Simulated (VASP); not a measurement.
# Al2Cu (I4/mcm) in VASP: notebook

Al2Cu is run at these levels: PBEsol; tasks: single point.

Everything below comes from runs of VASP 6.6.1. Logs are shortened: lines on timing, memory, paths and dates and some standing lists are left out, and cuts for length are marked.

### Step 1. The cell of the first run

It takes space group I4/mcm (No. 140, tetragonal). Conventional cell: a = 5.873 Å, b = 5.873 Å, c = 4.683 Å, α = 90.00°, β = 90.00°, γ = 90.00°. Al (site symmetry m2m) has 4 Cu at 2.50 Å and 11 Al at 2.65 to 3.12 Å within 3.3 Å. Within 3.1 Å of Cu (site symmetry 422) lie 2 Cu at 2.34 Å and 8 Al at 2.50 Å.

### Step 2. Single point, PBEsol

Contents of INCAR:

```
SYSTEM = Al2Cu
PREC = Accurate
ENCUT = 520
EDIFF = 1E-6
ISMEAR = 0
SIGMA = 0.15
LREAL = .FALSE.
LASPH = .TRUE.
NELM = 100
ALGO = Fast
ISIF = 2
LWAVE = .FALSE.
LCHARG = .FALSE.
GGA = PS
NBANDS = 26
```

Contents of KPOINTS:

```
regular mesh
0
G
  10 10 10
  0 0 0
```

Contents of POSCAR:

```
Al2Cu
1.0
   -2.9366000000      2.9366000000      2.3414000000
    2.9366000000     -2.9366000000      2.3414000000
    2.9366000000      2.9366000000     -2.3414000000
Al Cu
4 2
Direct
    0.1593210787      0.6593210787      0.8186421574
    0.6593210787      0.8406789213      0.5000000000
    0.8406789213      0.3406789213      0.1813578426
    0.3406789213      0.1593210787      0.5000000000
    0.7500000000      0.7500000000      0.0000000000
    0.2500000000      0.2500000000      0.0000000000
```

Potentials or basis: VASP PAW PBE potentials, release 64 (Al, Cu).

Launch:

```bash
cat potpaw_PBE.64/Al/POTCAR potpaw_PBE.64/Cu/POTCAR > POTCAR
mpirun -np 1 vasp_std > vasp.out
```

OUTCAR:

```text
SYSTEM = Al2Cu
   PREC = Accurate
   ENCUT = 520
   EDIFF = 1E-6
   ISMEAR = 0
   LREAL = .FALSE.
   LASPH = .TRUE.
   NELM = 100
   ISIF = 2
   GGA = PS

 ion  position               nearest neighbor table
   1  0.159  0.659  0.819-   5 2.50   6 2.50   5 2.50   6 2.50   3 2.65   3 2.78   3 2.78   4 3.00
                             2 3.00   2 3.00   4 3.00   4 3.12   2 3.12   2 3.12   4 3.12
   2  0.659  0.841  0.500-   6 2.50   5 2.50   5 2.50   6 2.50   4 2.65   4 2.78   4 2.78   3 3.00
                             1 3.00   1 3.00   3 3.00   1 3.12   3 3.12   1 3.12   3 3.12
   3  0.841  0.341  0.181-   5 2.50   6 2.50   5 2.50   6 2.50   1 2.65   1 2.78   1 2.78   2 3.00
                             4 3.00   4 3.00   2 3.00   4 3.12   2 3.12   4 3.12   2 3.12
   4  0.341  0.159  0.500-   5 2.50   6 2.50   6 2.50   5 2.50   2 2.65   2 2.78   2 2.78   3 3.00
                             1 3.00   1 3.00   3 3.00   1 3.12   3 3.12   3 3.12   1 3.12
   5  0.750  0.750  0.000-   6 2.34   6 2.34   4 2.50   2 2.50   4 2.50   2 2.50   1 2.50   3 2.50
                             3 2.50   1 2.50
   6  0.250  0.250  0.000-   5 2.34   5 2.34   2 2.50   4 2.50   2 2.50   4 2.50   3 2.50   1 2.50
                             1 2.50   3 2.50

  LATTYP: Found a body centered tetragonal cell.
 ALAT       =     5.8732000000
 C/A-ratio  =     0.7973166247

  Lattice vectors:

 A1 = (  -2.9366000000,   2.9366000000,   2.3414000000)
 A2 = (   2.9366000000,  -2.9366000000,   2.3414000000)
 A3 = (   2.9366000000,   2.9366000000,  -2.3414000000)

Analysis of symmetry for initial positions (statically):
=====================================================================
 Subroutine PRICEL returns:
 Original cell was already a primitive cell.

 Routine SETGRP: Setting up the symmetry group for a
 body centered tetragonal supercell.

 Subroutine GETGRP returns: Found 16 space group operations
 (whereof  8 operations were pure point group operations)
 out of a pool of 16 trial point group operations.

The static configuration has the point symmetry C_4h.
 The point group associated with its full space group is D_4h.

Analysis of symmetry for dynamics (positions and initial velocities):
=====================================================================
 Subroutine PRICEL returns:
 Original cell was already a primitive cell.

 Routine SETGRP: Setting up the symmetry group for a
 body centered tetragonal supercell.

 Subroutine GETGRP returns: Found 16 space group operations
 (whereof  8 operations were pure point group operations)
 out of a pool of 16 trial point group operations.

The dynamic configuration has the point symmetry C_4h.
 The point group associated with its full space group is D_4h.

 Subroutine INISYM returns: Found 16 space group operations
 (whereof  8 operations are pure point group operations),
 and found     1 'primitive' translations

----------------------------------------------------------------------------------------

                                     Primitive cell

  volume of cell :      80.7654

  direct lattice vectors                    reciprocal lattice vectors
    -2.936600000  2.936600000  2.341400000     0.000000000  0.170264932  0.213547450
     2.936600000 -2.936600000  2.341400000     0.170264932  0.000000000  0.213547450
     2.936600000  2.936600000 -2.341400000     0.170264932  0.170264932  0.000000000

  length of vectors
     4.767535326  4.767535326  4.767535326     0.273116570  0.273116570  0.240790976

  position of ions in fractional coordinates (direct lattice)
     0.159321079  0.659321079  0.818642157
     0.659321079  0.840678921  0.500000000
     0.840678921  0.340678921  0.181357843
     0.340678921  0.159321079  0.500000000
     0.750000000  0.750000000  0.000000000
     0.250000000  0.250000000  0.000000000

  ion indices of the primitive-cell ions
   primitive index   ion index
                 1           1
                 2           2
                 3           3
                 4           4
                 5           5
                 6           6

----------------------------------------------------------------------------------------

 KPOINTS: regular mesh

Automatic generation of k-mesh.
 Grid dimensions read from file:
 generate k-points for:   10   10   10

 Generating k-lattice:

  Cartesian coordinates                     Fractional coordinates (reciprocal lattice)
     0.000000000  0.017026493  0.021354745     0.100000000  0.000000000  0.000000000
     0.017026493  0.000000000  0.021354745     0.000000000  0.100000000  0.000000000
     0.017026493  0.017026493  0.000000000     0.000000000  0.000000000  0.100000000

  Length of vectors
     0.027311657  0.027311657  0.024079098

  Shift w.r.t. Gamma in fractional coordinates (k-lattice)
     0.000000000  0.000000000  0.000000000

 Subroutine IBZKPT returns following result:
 ===========================================

[... 33 lines left out ...]
   LREAL  =      F    real-space projection
   EDIFFG = 0.1E-04   stopping-criterion for IOM
   NSW    =      0    number of steps for IOM
   IBRION =     -1    ionic relax: 0-MD 1-quasi-New 2-CG
   NFREE  =      0    steps in history (QN), initial steepest desc. (CG)
   ISIF   =      2    stress and relaxation
   ISYM   =      2    0-nonsym 1-usesym 2-fastsym
   POTIM  = 0.5000    time-step for ionic-motion
   TEBEG  =    0.0;   TEEND  =   0.0 temperature during run
   PSTRESS=    0.0 pullay stress
   NELECT =      34.0000    total number of electrons
   NUPDOWN=      -1.0000    fix difference up-down
   EMIN   =  10.00;   EMAX   =-10.00  energy-range for DOS
   EFERMI =   0.00;   METHOD = LEGACY
   ISMEAR =     0;   SIGMA  =   0.15  broadening in eV -4-tet -1-fermi 0-gaus
   EFERMI_NEDOS =   21; number of points for ismear=-14 and -15
   IALGO  =     68    algorithm
   IMIX   =      4    mixing-type and parameters
     AMIX     =   0.40;   BMIX     =  1.00
     AMIX_MAG =   1.60;   BMIX_MAG =  1.00
  volume/ion in A,a.u.               =      13.46        90.84
  Fermi-wavevector in a.u.,A,eV,Ry     =   1.226948  2.318595 20.482221  1.505401
  Thomas-Fermi vector in A             =   2.361930
   LORBIT       =      0    0 simple, 1 ext, 2 COOP (PROOUT), +10 PAW based schemes
   GGA     = PS    functional components
   LHFCALC =     F    Hartree Fock is set to
   AEXX    =    0.0000 exact exchange contribution
   IVDW    =     0    specifies the selected vdW correction
   LEPSILON=     F    determine dielectric tensor
   LRPA    =     F    only Hartree local field effects (RPA)
 non-spin polarized calculation
 RMM-DIIS sequential band-by-band and
 Gauss-broadening in eV      SIGMA  =   0.15
  energy-cutoff  :      520.00
  volume of cell :       80.77
 maximum number of plane-waves:      2204
   NGX = 17   NGY = 17   NGZ = 17

 number of electron      34.0000009 magnetization

 Free energy of the ion-electron system (eV)
  ---------------------------------------------------
  ext. energy  EPLUGINS =         0.00000000
  ---------------------------------------------------
  free energy    TOTEN  =       -25.85161042 eV

  energy without entropy =      -25.83216811  energy(sigma->0) =      -25.84188926

 E-fermi :   9.0901     XC(G=0): -11.3853

 val. band max:        9.0825790133   @ k =  -0.4000   0.3000  -0.0000
 cond. band min:       9.1215850805   @ k =   0.5000   0.2000   0.1000
 fundamental gap:      0.0390060672
 Fermi energy:         9.0901208267

 k-point     1 :       0.0000    0.0000    0.0000
  band No.  band energies     occupation
      1      -2.4392      2.00000
      2       3.2211      2.00000
      3       3.3806      2.00000
      4       3.4040      2.00000
      5       3.4040      2.00000
      6       4.4203      2.00000
[... 18 lines left out ...]
     25      14.5969      0.00000
     26      15.2497      0.00000

 k-point     2 :       0.1000   -0.0000    0.0000
  band No.  band energies     occupation
      1      -2.3265      2.00000
      2       3.2150      2.00000
      3       3.3853      2.00000
      4       3.4007      2.00000
      5       3.4132      2.00000
      6       4.4022      2.00000
[... 18 lines left out ...]
     25      14.7274      0.00000
[... 608 lines left out ...]
     25      15.7356      0.00000
     26      16.8810      0.00000

 k-point    24 :       0.4000    0.3000    0.0000
  band No.  band energies     occupation
      1       0.0670      2.00000
      2       0.8856      2.00000
      3       1.7503      2.00000
      4       3.3321      2.00000
      5       3.8154      2.00000
      6       3.9866      2.00000
[... 18 lines left out ...]
     25      16.4324      0.00000
     26      16.5396      0.00000

 [... further k-points ...]

------------------------ aborting loop because EDIFF is reached ----------------------------------------

  FORCE on cell =-STRESS in cart. coord.  units (eV):
  Direction    XX          YY          ZZ          XY          YZ          ZX
  --------------------------------------------------------------------------------------
  -------------------------------------------------------------------------------------
  Total        4.4126309      4.4126309      5.3260029      0.0000000      0.0000000      0.0000000
  in kB       87.5352521     87.5352521    105.6542054      0.0000000      0.0000000      0.0000000
  external PRESSURE =      93.5749032 kB  Pullay stress =       0.0000000 kB

 VOLUME and BASIS-vectors are now :
 -----------------------------------------------------------------------------
  energy-cutoff  :      520.00
  volume of cell :       80.77
      direct lattice vectors                 reciprocal lattice vectors
    -2.936600000  2.936600000  2.341400000     0.000000000  0.170264932  0.213547450
     2.936600000 -2.936600000  2.341400000     0.170264932  0.000000000  0.213547450
     2.936600000  2.936600000 -2.341400000     0.170264932  0.170264932  0.000000000

 POSITION                                       TOTAL-FORCE (eV/Angst)
 -----------------------------------------------------------------------------------
      3.87232      0.93572      0.00000        -0.070330     -0.070330     -0.000000
      2.00088      0.93572      2.34140         0.070330     -0.070330     -0.000000
     -0.93572      2.00088      2.34140         0.070330      0.070330      0.000000
      0.93572      2.00088      0.00000        -0.070330      0.070330     -0.000000
      0.00000      0.00000      3.51210         0.000000      0.000000     -0.000000
      0.00000      0.00000      1.17070         0.000000     -0.000000     -0.000000
 -----------------------------------------------------------------------------------
    total drift:                                0.000000      0.000000      0.000000

  FREE ENERGIE OF THE ION-ELECTRON SYSTEM (eV)
  ---------------------------------------------------
  free  energy   TOTEN  =       -25.8516104211 eV

  energy  without entropy=      -25.8321681079  energy(sigma->0) =      -25.84188926
```

It took 2.9 min on 1 thread of Intel Xeon Platinum 8559C (Emerald Rapids), shared host; peak memory 0.33 GiB.

What came out:

* Free energy: -25.8516 eV
* Pressure: 9.4 GPa
* Largest force: 0.099 eV/Å
* Band gap on the k mesh: zero (bands 17 and 18 overlap by 4.74 eV)

Forces in eV/Å, atoms in the order of the input:
```
Al  -0.070 -0.070  0.000
Al   0.070 -0.070  0.000
Al   0.070  0.070  0.000
Al  -0.070  0.070  0.000
Cu   0.000  0.000  0.000
Cu   0.000  0.000  0.000
```

Caveat: the cell stands under pressure; the PAW data sets were made with another functional, which shifts forces and pressure a little.

### Step 3. Single point, PBEsol

This run uses another cell than the first one, of 13.60 Å³/atom.

Contents of INCAR:

```
SYSTEM = Al2Cu
ALGO = Fast ; EDIFF = 1E-7
ENCUT = 520 ; GGA = PS
ISIF = 2 ; ISMEAR = 0
LASPH = .True. ; LCHARG = .False.
LREAL = .False. ; LWAVE = .False.
NBANDS = 26 ; NELM = 80
PREC = Accurate ; SIGMA = 0.15
```

Contents of KPOINTS:

```
k-points
0
Gamma
  10 10 10
  0 0 0
```

Edit POSCAR of step 2 so:

```diff
@@ -2,5 +2,5 @@
 1.0
-   -2.9366000000      2.9366000000      2.3414000000
-    2.9366000000     -2.9366000000      2.3414000000
-    2.9366000000      2.9366000000     -2.3414000000
+   -2.9066000000      2.9066000000      2.4138103907
+    2.9066000000     -2.9066000000      2.4138103907
+    2.9066000000      2.9066000000     -2.4138103907
 Al Cu
```

Potentials or basis: VASP PAW PBE potentials, release 64 (Al, Cu).

Launch:

```bash
cat potpaw_PBE.64/Al/POTCAR potpaw_PBE.64/Cu/POTCAR > POTCAR
mpirun -np 1 vasp_std > vasp.out
```

It took 3 min on 1 thread of Intel Xeon Platinum 8559C (Emerald Rapids), shared host; peak memory 0.33 GiB.

Results (log left out):

| Property | Result |
| --- | --- |
| Free energy | -25.8728 eV |
| Pressure | 8.0 GPa |
| Largest force | 0.054 eV/Å |
| Band gap on the k mesh | zero (bands 17 and 18 overlap by 4.29 eV) |

Forces on the atoms (eV/Å):
```
Al   0.038  0.038  0.000
Al  -0.038  0.038  0.000
Al  -0.038 -0.038  0.000
Al   0.038 -0.038  0.000
Cu   0.000  0.000  0.000
Cu   0.000  0.000  0.000
```

Stress tensor (GPa, compression positive):
```
9.65 0.00 0.00
0.00 9.65 0.00
0.00 0.00 4.67
```

Levels at points of the mesh, in eV from the Fermi level:
| k point | band 14 | band 15 | band 16 | band 17 | band 18 | band 19 | band 20 | band 21 |
| --- | --- | --- | --- | --- | --- | --- | --- | --- |
| (0.00, 0.00, 0.00) | -1.88 | -1.74 | -1.45 | -1.45 | -0.97 | 0.00 | 0.01 | 1.52 |
| (0.50, 0.00, 0.00) | -3.25 | -2.72 | -2.72 | 0.37 | 0.37 | 4.13 | 4.13 | 4.66 |
| (0.50, 0.50, 0.00) | -3.17 | -1.43 | -1.39 | -0.85 | -0.77 | 1.11 | 1.64 | 4.83 |
| (0.50, 0.50, 0.50) | -3.54 | -3.51 | -2.02 | 2.59 | 2.96 | 2.96 | 3.61 | 4.41 |

Caveat: the cell stands under pressure; the PAW data sets were made with another functional, which shifts forces and pressure a little.

### Step 4. Single point, PBEsol

This run uses another cell than the first one, of 13.60 Å³/atom.

Contents of INCAR:

```
SYSTEM = Al2Cu
ALGO = Fast
EDIFF = 1E-7
ENCUT = 520
GGA = PS
ISIF = 2
ISMEAR = 0
LASPH = .True.
LCHARG = .False.
LREAL = .False.
LWAVE = .False.
NBANDS = 26
NELM = 80
PREC = Accurate
SIGMA = 0.15
```

KPOINTS is that of step 3.

Edit POSCAR of step 3 so:

```diff
@@ -2,5 +2,5 @@
 1.0
-   -2.9066000000      2.9066000000      2.4138103907
-    2.9066000000     -2.9066000000      2.4138103907
-    2.9066000000      2.9066000000     -2.4138103907
+   -2.9665500000      2.9665500000      2.3172500000
+    2.9665500000     -2.9665500000      2.3172500000
+    2.9665500000      2.9665500000     -2.3172500000
 Al Cu
```

Launch:

```bash
cat potpaw_PBE.64/Al/POTCAR potpaw_PBE.64/Cu/POTCAR > POTCAR
mpirun -np 1 vasp_std > vasp.out
```

It took 2.8 min on 1 thread of Intel Xeon Platinum 8559C (Emerald Rapids), shared host; peak memory 0.33 GiB.

Results (log left out):

| Property | Result |
| --- | --- |
| Free energy | -25.8708 eV |
| Pressure | 8.0 GPa |
| Largest force | 0.157 eV/Å |
| Band gap on the k mesh | zero (bands 17 and 18 overlap by 4.91 eV) |

Forces on the atoms (eV/Å):
```
Al  -0.111 -0.111  0.000
Al   0.111 -0.111  0.000
Al   0.111  0.111  0.000
Al  -0.111  0.111  0.000
Cu   0.000  0.000  0.000
Cu   0.000  0.000  0.000
```

Stress tensor (GPa, compression positive):
```
 6.20  0.00  0.00
 0.00  6.20  0.00
 0.00  0.00 11.63
```

Levels at points of the mesh, in eV from the Fermi level:
| k point | band 13 | band 14 | band 15 | band 16 | band 17 | band 18 | band 19 | band 20 | band 21 | band 22 |
| --- | --- | --- | --- | --- | --- | --- | --- | --- | --- | --- |
| (0.00, 0.00, 0.00) | -3.40 | -2.32 | -1.42 | -1.35 | -1.35 | -1.03 | -0.05 | 0.04 | 1.81 | 1.81 |
| (0.50, 0.00, 0.00) | -3.40 | -3.40 | -2.84 | -2.84 | 0.07 | 0.07 | 4.03 | 4.03 | 4.29 | 4.29 |
| (0.50, 0.50, 0.00) | -3.01 | -2.85 | -1.89 | -1.62 | -0.74 | -0.58 | 0.61 | 1.09 | 4.61 | 4.79 |
| (0.50, 0.50, 0.50) | -3.71 | -3.45 | -3.45 | -1.85 | 2.80 | 2.94 | 2.94 | 3.35 | 4.60 | 5.18 |

Caveat: the stress differs along the axes, from 6 to 12 GPa; the PAW data sets were made with another functional, which shifts forces and pressure a little.

### Step 5. Single point, PBEsol

This run uses another cell than the first one, of 13.56 Å³/atom.

Contents of INCAR:

```
SYSTEM = Al2Cu
PREC = Accurate
ENCUT = 520
EDIFF = 1E-6
ISMEAR = 0
SIGMA = 0.15
LREAL = .FALSE.
LASPH = .TRUE.
NELM = 60
ALGO = Fast
ISIF = 2
LWAVE = .FALSE.
LCHARG = .FALSE.
GGA = PS
NBANDS = 26
```

Contents of KPOINTS:

```
Automatic mesh
0
G
  10 10 10
  0 0 0
```

Edit POSCAR of step 4 so:

```diff
@@ -2,5 +2,5 @@
 1.0
-   -2.9665500000      2.9665500000      2.3172500000
-    2.9665500000     -2.9665500000      2.3172500000
-    2.9665500000      2.9665500000     -2.3172500000
+   -2.8467000000      2.8467000000      2.5103500000
+    2.8467000000     -2.8467000000      2.5103500000
+    2.8467000000      2.8467000000     -2.5103500000
 Al Cu
```

Launch:

```bash
cat potpaw_PBE.64/Al/POTCAR potpaw_PBE.64/Cu/POTCAR > POTCAR
mpirun -np 1 vasp_std > vasp.out
```

Wall time 2.7 min (1 thread of Intel Xeon Platinum 8559C (Emerald Rapids), shared host); peak memory 0.32 GiB.

It converged, with:

```
Free energy            : -25.6821 eV
Pressure               : 9.1 GPa
Largest force          : 0.327 eV/Å
Band gap on the k mesh : zero (bands 17 and 18 overlap by 3.70 eV)
```

Forces in eV/Å, atoms in the order of the input:
```
Al   0.231  0.231  0.000
Al  -0.231  0.231  0.000
Al  -0.231 -0.231  0.000
Al   0.231 -0.231  0.000
Cu   0.000  0.000  0.000
Cu   0.000  0.000  0.000
```

Stress tensor (GPa, compression positive):
```
12.93  0.00  0.00
 0.00 12.93  0.00
 0.00  0.00  1.41
```

Levels at points of the mesh, in eV from the Fermi level:
| k point | band 14 | band 15 | band 16 | band 17 | band 18 | band 19 | band 20 | band 21 |
| --- | --- | --- | --- | --- | --- | --- | --- | --- |
| (0.00, 0.00, 0.00) | -2.14 | -1.62 | -1.62 | -1.58 | -1.33 | -0.04 | 0.19 | 1.00 |
| (0.50, 0.00, 0.00) | -3.23 | -2.72 | -2.72 | 0.53 | 0.53 | 3.29 | 3.29 | 5.00 |
| (0.50, 0.50, 0.00) | -3.42 | -1.66 | -1.23 | -1.09 | -0.50 | 1.47 | 2.06 | 4.81 |
| (0.50, 0.50, 0.50) | -3.74 | -3.45 | -2.31 | 2.29 | 2.91 | 2.91 | 3.81 | 4.15 |

Caveat: the stress differs along the axes, from 1 to 13 GPa; the PAW data sets were made with another functional, which shifts forces and pressure a little.

### Step 6. Overview

| cell | further INCAR settings | gap on the mesh (eV) | pressure (GPa) | largest force (eV/Å) |
| --- | --- | --- | --- | --- |
| a = 4.768 Å, angles 104.0, 104.0, 121.2°, 6 atoms | ALGO = Fast; EDIFF = 1e-06; NBANDS = 26 | none | 9.4 | 0.10 |
| a = 4.767 Å, angles 104.9, 104.9, 119.2°, 6 atoms | ALGO = Fast; EDIFF = 1e-07; NBANDS = 26 | none | 8.0 | 0.05 |
| a = 4.793 Å, angles 103.5, 103.5, 122.2°, 6 atoms | ALGO = Fast; EDIFF = 1e-07; NBANDS = 26 | none | 8.0 | 0.16 |
| a = 4.744 Å, angles 106.3, 106.3, 116.1°, 6 atoms | ALGO = Fast; EDIFF = 1e-06; NBANDS = 26 | none | 9.1 | 0.33 |

Alike in all rows: task single point; level PBEsol; potentials or basis VASP PAW PBE potentials, release 64 (Al, Cu); no spin polarisation; k mesh 10 × 10 × 10; cutoff (eV) 520; smearing gaussian 0.15 eV.

Caveats: the PAW data sets were made with another functional, which shifts forces and pressure a little; the cell stands under pressure (at least some runs); the stress differs along the axes, from 6 to 12 GPa (at least some runs); the stress differs along the axes, from 1 to 13 GPa (at least some runs).

Absolute energies hang on the potentials; compare differences alone.

The gap in the log of VASP goes by the Fermi energy; the results here count the filled bands.